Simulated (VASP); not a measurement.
A run of VASP 6.6.1 is set up as follows.

INCAR

```
SYSTEM = ZrO2
ALGO = Normal
EDIFF = 1E-8
ENCUT = 520
GGA = PS
GGA_COMPAT = .False.
ISIF = 2
ISMEAR = -1
LASPH = .True.
LCHARG = .False.
LEFG = .True.
LREAL = .False.
LWAVE = .False.
NBANDS = 60
NELM = 120
PREC = Accurate
SIGMA = 0.02
```

Contents of KPOINTS:

```
k-points
0
Gamma
  4 4 4
  0 0 0
```

Contents of POSCAR:

```
ZrO2
1.0
    5.2600000000      0.0000000000      0.0000000000
    0.0000000000      5.0680000000      0.0000000000
    0.0000000000      0.0000000000      5.0770000000
Zr O
4 8
Direct
    0.9689847511      0.7329413381      0.7535306271
    0.0310152489      0.2670586619      0.2535306271
    0.4689847511      0.2670586619      0.7535306271
    0.5310152489      0.7329413381      0.2535306271
    0.6314843327      0.9287076820      0.8894101916
    0.3685156673      0.0712923180      0.3894101916
    0.1314843327      0.0712923180      0.8894101916
    0.8685156673      0.9287076820      0.3894101916
    0.7671721535      0.4609681190      0.0010591813
    0.2328278465      0.5390318810      0.5010591813
    0.2671721535      0.5390318810      0.0010591813
    0.7328278465      0.4609681190      0.5010591813
```

Potentials or basis: VASP PAW PBE potentials, release 64 (Zr_sv, O).

Launch:

```console
$ cat potpaw_PBE.64/Zr_sv/POTCAR potpaw_PBE.64/O/POTCAR > POTCAR
$ mpirun -np 1 vasp_std > vasp.out
```

Estimate the pressure.

-1.1 GPa.

Estimate the band gap on the k mesh.

3.84 eV (least direct gap 3.94 eV).

Estimate the largest force.

0.063 eV/Å.

Stress tensor (GPa, compression positive):
```
-0.78  0.00  0.00
 0.00 -1.49  0.00
 0.00  0.00 -1.02
```

Caveat: without QUAD_EFG the Cq values of the log hold for a quadrupole moment of 1 mb, not for the nuclei; the PAW data sets were made with another functional, which shifts forces and pressure a little. A k mesh can miss the band edges.

Timing: the VASP run behind this (12 atoms in its input) took 6.6 min of wall time on one MPI rank of virtual AMD Turin. The host was shared with other jobs, which can slow a run.
